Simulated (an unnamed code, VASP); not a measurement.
**GaP: VASP beside the unnamed code**

```
CELL_PARAMETERS angstrom
0.00000 2.78350 2.78350
2.75254 0.03097 2.75254
2.75254 2.75254 0.03097
ATOMIC_POSITIONS crystal
Ga 0.00000 0.00000 0.00000
P 0.75000 0.75000 0.75000
```

Change from the starting cell: strain +0.0225 x Voigt [0, 0, 0, 1, 0, 0], atoms carried along.

Alike in both runs: task single point; functional PBE; k mesh 8 × 8 × 8; occupations gaussian, width 0.05 eV; no spin polarisation.

|  | VASP | unnamed code |
| --- | --- | --- |
| version | VASP 6.6.1 | unnamed code |
| potentials or method | VASP PAW PBE potentials, release 64 (Ga_d, P), cutoff 500 eV | scalar-relativistic, plane waves, PAW |
| valence electrons in the cell | 18 | 18 |

```csv
,VASP,unnamed code,unnamed code less VASP
gap on the k mesh at the Fermi level (eV),1.46,1.46,+0.003
least direct gap on the mesh (eV),1.53,1.54,+0.003
pressure (GPa),0.0,0.1,+0.06
"traceless stress, the component that is largest in VASP (GPa)",-1.86,-1.87,-0.013
rms of the force components (eV/Å),0.086,0.087,+0.0014
```

Atom by atom the forces differ by 0.001 eV/Å (rms over components).

Time and hardware:

|  | VASP | unnamed code |
| --- | --- | --- |
| wall time | not given | 7.8 s |
| run on | 1 core | 1 thread |
| processor | Intel Xeon 8259CL | Intel Xeon Platinum 8259CL (Skylake/Cascade Lake) |
| launch command | `mpirun -np 1 vasp_std > vasp.out` | `dft run input.yaml --threads 1 --pin off --max-ram 2560MiB --backend cpu --events-out ev --progress --plain --runs-dir out` |

Each time is that of a single run on a shared host, so it is rough. A time includes anything else that the run computed. The unnamed code was a development build. These times show the scale of the cost.
